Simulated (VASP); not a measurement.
Write the native input for VASP 6.6.1 that does the following.

```
Task                   : single point
Functional             : LDA
Potentials or basis    : VASP PAW LDA potentials, release 64 (Ca_sv, F)
Cutoff                 : 600 eV
k mesh                 : 8 × 8 × 8
Occupations            : gaussian, width 0.01 eV
Spin                   : no spin polarisation
Dipole correction      : no
Further INCAR settings : ALGO = Normal; EDIFF = 1e-06; NBANDS = 19
```

The structure of CaF2 lies in POSCAR:

```
CaF2
1.0
    3.7495730000      0.0000000000      0.0000000000
    0.0000000000      3.7495730000      0.0000000000
    0.0000000000      0.0000000000      3.0228940000
Ca F
1 2
Direct
    0.0000000000      0.0000000000      0.5000000000
    0.5000000000      0.0000000000      0.0000000000
    0.0000000000      0.5000000000      0.0000000000
```

These files were run (other wordings do the same):

INCAR

```
PREC = Accurate
ENCUT = 600
EDIFF = 1E-6
ISMEAR = 0
SIGMA = 0.01
LREAL = F
LASPH = T
NELM = 120
ALGO = Normal
ISIF = 2
LWAVE = F
LCHARG = F
GGA = CA
NBANDS = 19
GGA_COMPAT = F
```

KPOINTS

```
regular mesh
0
Gamma
  8 8 8
```

Potentials or basis: VASP PAW LDA potentials, release 64 (Ca_sv, F).

Run with:

```sh
$ cat potpaw_LDA.64/Ca_sv/POTCAR potpaw_LDA.64/F/POTCAR > POTCAR
$ mpirun -np 1 vasp_std > vasp.out
```

Results of the run:

```yaml
Pressure: -8.0 GPa
Band_gap_on_the_k_mesh: 4.88 eV (least direct gap 5.49 eV)
```

Caveat: the cell stands under tension.

It took 70 s on 1 thread of Intel Xeon 8259CL (shared host), peak memory 0.19 GiB.
